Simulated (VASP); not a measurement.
# BeCd2Te3 (P-6m2) in VASP: single point with PBE

Aim: the single point of BeCd2Te3 with PBE.

Program: VASP 6.6.1. These are calculated values, not measurements. Logs are shortened: lines on timing, memory, paths and dates and some standing lists are left out, and cuts for length are marked.

**1. The cell of the first run**

The structure is hexagonal, space group P-6m2 (No. 187). Conventional cell: a = 4.922 Å, b = 4.922 Å, c = 8.116 Å, α = 90.00°, β = 90.00°, γ = 120.00°. Within 3.7 Å of Be (site symmetry -6m2) lie 3 Te at 2.84 Å and 6 Cd at 3.45 Å. Within 4.5 Å of Cd (site symmetry 3m) lie 9 Te at 3.45 to 3.54 Å and 3 Be at 3.45 Å and 2 Cd at 3.91 to 4.21 Å. Within 3.7 Å of Te (site symmetry -6m2) lie 3 Te at 2.84 Å and 6 Cd at 3.54 Å. Within 3.7 Å of Te (site symmetry -6m2) lie 3 Be at 2.84 Å and 6 Cd at 3.45 Å. Te (site symmetry -6m2) has 3 Te at 2.84 Å and 6 Cd at 3.54 Å within 3.7 Å.

The cell was generated, and may not be a known phase.

**2. Single point, PBE**

Contents of INCAR:

```
SYSTEM = BeCd2Te3
PREC = Accurate ; ENCUT = 600
EDIFF = 1E-6 ; ISMEAR = 0
SIGMA = 0.2 ; LREAL = .FALSE.
LASPH = .TRUE. ; NELM = 120
ALGO = Normal ; ISIF = 2
LWAVE = .FALSE. ; LCHARG = .FALSE.
GGA = PE ; NBANDS = 31
GGA_COMPAT = .FALSE.
```

Contents of KPOINTS:

```
regular mesh
0
G
  4 4 2
  0 0 0
```

Contents of POSCAR:

```
BeCd2Te3
1.0
    4.9222832297      0.0000000000      0.0000000000
   -2.4611416148      4.2628223215      0.0000000000
    0.0000000000      0.0000000000      8.1157272218
Be Cd Te
1 2 3
Direct
    0.0000000000      0.0000000000      0.5000000000
    0.6666666667      0.3333333333      0.7406140851
    0.6666666667      0.3333333333      0.2593859149
    0.0000000000      0.0000000000      0.0000000000
    0.3333333333      0.6666666667      0.5000000000
    0.3333333333      0.6666666667      0.0000000000
```

Potentials or basis: VASP PAW PBE potentials, release 64 (Be, Cd, Te).

The run is started by

```
cat potpaw_PBE.64/Be/POTCAR potpaw_PBE.64/Cd/POTCAR potpaw_PBE.64/Te/POTCAR > POTCAR
mpirun -np 1 vasp_std > vasp.out
```

OUTCAR:

```text
SYSTEM = BeCd2Te3
   PREC = Accurate
   ENCUT = 600
   EDIFF = 1E-6
   ISMEAR = 0
   LREAL = .FALSE.
   LASPH = .TRUE.
   NELM = 120
   ISIF = 2
   GGA = PE

 ion  position               nearest neighbor table
   1  0.000  0.000  0.500-   5 2.84   5 2.84   5 2.84
   2  0.667  0.333  0.741-   5 3.45   5 3.45   5 3.45   6 3.54   4 3.54   6 3.54   4 3.54   4 3.54
                             6 3.54
   3  0.667  0.333  0.259-   5 3.45   5 3.45   5 3.45   6 3.54   4 3.54   6 3.54   4 3.54   4 3.54
                             6 3.54
   4  0.000  0.000  0.000-   6 2.84   6 2.84   6 2.84   2 3.54   3 3.54   3 3.54   2 3.54   3 3.54
                             2 3.54
   5  0.333  0.667  0.500-   1 2.84   1 2.84   1 2.84   2 3.45   3 3.45   2 3.45   3 3.45   3 3.45
                             2 3.45
   6  0.333  0.667  0.000-   4 2.84   4 2.84   4 2.84   2 3.54   3 3.54   2 3.54   3 3.54   2 3.54
                             3 3.54

  LATTYP: Found a hexagonal cell.
 ALAT       =     4.9222832297
 C/A-ratio  =     1.6487729054

  Lattice vectors:

 A1 = (   4.9222832297,   0.0000000000,   0.0000000000)
 A2 = (  -2.4611416148,   4.2628223215,   0.0000000000)
 A3 = (   0.0000000000,   0.0000000000,   8.1157272218)

Analysis of symmetry for initial positions (statically):
=====================================================================
 Subroutine PRICEL returns:
 Original cell was already a primitive cell.

 Routine SETGRP: Setting up the symmetry group for a
 hexagonal supercell.

 Subroutine GETGRP returns: Found 12 space group operations
 (whereof 12 operations were pure point group operations)
 out of a pool of 24 trial point group operations.

The static configuration has the point symmetry D_3h.

Analysis of symmetry for dynamics (positions and initial velocities):
=====================================================================
 Subroutine PRICEL returns:
 Original cell was already a primitive cell.

 Routine SETGRP: Setting up the symmetry group for a
 hexagonal supercell.

 Subroutine GETGRP returns: Found 12 space group operations
 (whereof 12 operations were pure point group operations)
 out of a pool of 24 trial point group operations.

The dynamic configuration has the point symmetry D_3h.

 Subroutine INISYM returns: Found 12 space group operations
 (whereof 12 operations are pure point group operations),
 and found     1 'primitive' translations

[... 89 lines left out ...]
   IBRION =     -1    ionic relax: 0-MD 1-quasi-New 2-CG
   NFREE  =      0    steps in history (QN), initial steepest desc. (CG)
   ISIF   =      2    stress and relaxation
   ISYM   =      2    0-nonsym 1-usesym 2-fastsym
   POTIM  = 0.5000    time-step for ionic-motion
   TEBEG  =    0.0;   TEEND  =   0.0 temperature during run
   PSTRESS=    0.0 pullay stress
   NELECT =      44.0000    total number of electrons
   NUPDOWN=      -1.0000    fix difference up-down
   EMIN   =  10.00;   EMAX   =-10.00  energy-range for DOS
   EFERMI =   0.00;   METHOD = LEGACY
   ISMEAR =     0;   SIGMA  =   0.20  broadening in eV -4-tet -1-fermi 0-gaus
   EFERMI_NEDOS =   21; number of points for ismear=-14 and -15
   IALGO  =     38    algorithm
   IMIX   =      4    mixing-type and parameters
     AMIX     =   0.40;   BMIX     =  1.00
     AMIX_MAG =   1.60;   BMIX_MAG =  1.00
  volume/ion in A,a.u.               =      28.38       191.53
  Fermi-wavevector in a.u.,A,eV,Ry     =   1.042706  1.970429 14.792747  1.087236
  Thomas-Fermi vector in A             =   2.177383
   LORBIT       =      0    0 simple, 1 ext, 2 COOP (PROOUT), +10 PAW based schemes
   GGA     = PE    functional components
   LHFCALC =     F    Hartree Fock is set to
   AEXX    =    0.0000 exact exchange contribution
   IVDW    =     0    specifies the selected vdW correction
   LEPSILON=     F    determine dielectric tensor
   LRPA    =     F    only Hartree local field effects (RPA)
 non-spin polarized calculation
 Gauss-broadening in eV      SIGMA  =   0.20
  energy-cutoff  :      600.00
  volume of cell :      170.29
 maximum number of plane-waves:      5702
 NGX is ok and might be reduce to    40

 number of electron      43.9999998 magnetization

 Free energy of the ion-electron system (eV)
  ---------------------------------------------------
  ext. energy  EPLUGINS =         0.00000000
  ---------------------------------------------------
  free energy    TOTEN  =       -12.23432456 eV

  energy without entropy =      -12.22066174  energy(sigma->0) =      -12.22749315

 E-fermi :   4.3301     XC(G=0):  -9.3415

 val. band max:        4.0642260958   @ k =   0.5000   0.0000   0.0000
 cond. band min:       4.4272033365   @ k =   0.0000   0.0000   0.0000
 fundamental gap:      0.3629772407
 Fermi energy:         4.3300766737

 k-point     1 :       0.0000    0.0000    0.0000
  band No.  band energies     occupation
      1      -9.3695      2.00000
      2      -7.0696      2.00000
      3      -4.0349      2.00000
      4      -3.9444      2.00000
      5      -3.9444      2.00000
      6      -3.9403      2.00000
[... 261 lines left out ...]
     30       9.5238      0.00000
     31       9.6020      0.00000

------------------------ aborting loop because EDIFF is reached ----------------------------------------

  FORCE on cell =-STRESS in cart. coord.  units (eV):
  Direction    XX          YY          ZZ          XY          YZ          ZX
  --------------------------------------------------------------------------------------
  -------------------------------------------------------------------------------------
  Total        0.1789559      0.1789559     -0.3320193      0.0000000      0.0000000      0.0000000
  in kB        1.6837022      1.6837022     -3.1237956      0.0000000      0.0000000      0.0000000
  external PRESSURE =       0.0812029 kB  Pullay stress =       0.0000000 kB

 VOLUME and BASIS-vectors are now :
 -----------------------------------------------------------------------------
  energy-cutoff  :      600.00
  volume of cell :      170.29
      direct lattice vectors                 reciprocal lattice vectors
     4.922283230  0.000000000  0.000000000     0.203157753  0.117293183  0.000000000
    -2.461141615  4.262822321  0.000000000     0.000000000  0.234586367  0.000000000
     0.000000000  0.000000000  8.115727222     0.000000000  0.000000000  0.123217547

 POSITION                                       TOTAL-FORCE (eV/Angst)
 -----------------------------------------------------------------------------------
      0.00000      0.00000      4.05786         0.000000     -0.000000      0.000000
      2.46114      1.42094      6.01062         0.000000     -0.000000     -0.058843
      2.46114      1.42094      2.10511        -0.000000     -0.000000      0.058843
      0.00000      0.00000      0.00000         0.000000     -0.000000      0.000000
     -0.00000      2.84188      4.05786        -0.000000      0.000000      0.000000
     -0.00000      2.84188      0.00000         0.000000     -0.000000      0.000000
 -----------------------------------------------------------------------------------
    total drift:                                0.000000     -0.000000      0.000000

  FREE ENERGIE OF THE ION-ELECTRON SYSTEM (eV)
  ---------------------------------------------------
  free  energy   TOTEN  =       -12.2343245623 eV

  energy  without entropy=      -12.2206617363  energy(sigma->0) =      -12.22749315
```

stdout:

```text
POSCAR found type information on POSCAR BeCdTe
 POSCAR found :  3 types and       6 ions
 scaLAPACK will be used
 LDA part: xc-table for (Slater+PW92), standard interpolation
 POSCAR, INCAR and KPOINTS ok, starting setup
 FFT: planning ... GRIDC
 FFT: planning ... GRID_SOFT
 FFT: planning ... GRID
 WAVECAR not read
 entering main loop
```

Wall time 71 s (1 thread of Intel Xeon 8481C, shared host); peak memory 0.34 GiB.

What came out:

* Free energy: -12.2343 eV
* Pressure: 0.0 GPa
* Largest force: 0.059 eV/Å
* Band gap on the k mesh: 0.36 eV (least direct gap 0.69 eV)

Forces on the atoms (eV/Å):
```
Be   0.000  0.000  0.000
Cd   0.000  0.000 -0.059
Cd   0.000  0.000  0.059
Te   0.000  0.000  0.000
Te   0.000  0.000  0.000
Te   0.000  0.000  0.000
```

Stress tensor (GPa, compression positive):
```
 0.17  0.00  0.00
 0.00  0.17  0.00
 0.00  0.00 -0.31
```

Levels at points of the mesh, in eV from the valence-band top:
```csv
k point,band 18,band 19,band 20,band 21,band 22,band 23,band 24,band 25,band 26,band 27
"(0.00, 0.00, 0.00)",-2.02,-2.02,-1.75,-0.48,-0.48,0.36,0.43,2.04,2.04,2.26
"(0.50, 0.00, 0.00)",-2.76,-2.69,-0.79,-0.50,0.00,1.88,1.94,2.32,2.60,2.91
"(0.00, 0.00, 0.50)",-2.01,-2.01,-1.36,-0.42,-0.42,0.57,0.62,1.60,1.60,1.89
"(0.50, 0.00, 0.50)",-2.80,-2.11,-1.79,-0.85,-0.32,1.90,1.95,2.17,2.91,3.72
```

Caveat: semilocal functionals underestimate gaps, and a narrow one can read as zero; spin-orbit coupling is left out, which moves the levels of the heavy elements. A k mesh can miss the band edges.
